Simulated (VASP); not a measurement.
Set up this calculation in VASP 6.6.1, as the native input.

- Task: single point
- Functional: PBEsol
- Dispersion: D3(BJ)
- Potentials or basis: VASP PAW PBE potentials, release 64 (S, Mo_sv)
- Cutoff: 400 eV
- k mesh: 12 × 12 × 1
- Occupations: gaussian, width 0.04 eV
- Spin: no spin polarisation
- Dipole correction: yes
- Further INCAR settings: ALGO = Normal; EDIFF = 1e-06; NBANDS = 20; NELMDL = -8

The structure of MoS2 (m.a) lies in POSCAR:

```
MoS2
1.0
    3.1462502087      0.0000000000      0.0000000000
   -1.5731251043      2.7247326074      0.0000000000
    0.0000000000      0.0000000000     24.5200000000
S Mo
2 1
Direct
    0.6666666667      0.3333333333      0.3166077434
    0.6666666667      0.3333333333      0.4431150712
    0.3333333333      0.6666666667      0.3799964055
```

One way to write it, as run:

INCAR

```
PREC = Accurate
ENCUT = 400
EDIFF = 1E-6
ISMEAR = 0
SIGMA = 0.04
LREAL = False
LASPH = True
NELM = 120
ALGO = Normal
ISIF = 2
LWAVE = False
LCHARG = False
LDIPOL = True
IDIPOL = 3
DIPOL = 0.5 0.5 0.380
GGA = PS
IVDW = 12
NBANDS = 20
GGA_COMPAT = False
NELMDL = -8
```

KPOINTS

```
regular mesh
0
Gamma
  12 12 1
```

Potentials or basis: VASP PAW PBE potentials, release 64 (S, Mo_sv).

Command:

```console
$ cat potpaw_PBE.64/S/POTCAR potpaw_PBE.64/Mo_sv/POTCAR > POTCAR
$ mpirun -np 1 vasp_std > vasp.out
```

It gave:

```yaml
Largest_force: 0.111 eV/Å
Band_gap_on_the_k_mesh: 1.78 eV, direct
Dispersion_energy_per_atom: -0.246 eV
```

Caveat: the PAW data sets were made with another functional, which shifts forces and pressure a little.

It took 2.6 min on 1 thread of Intel Xeon 8259CL, on a shared host, peak memory 0.28 GiB.
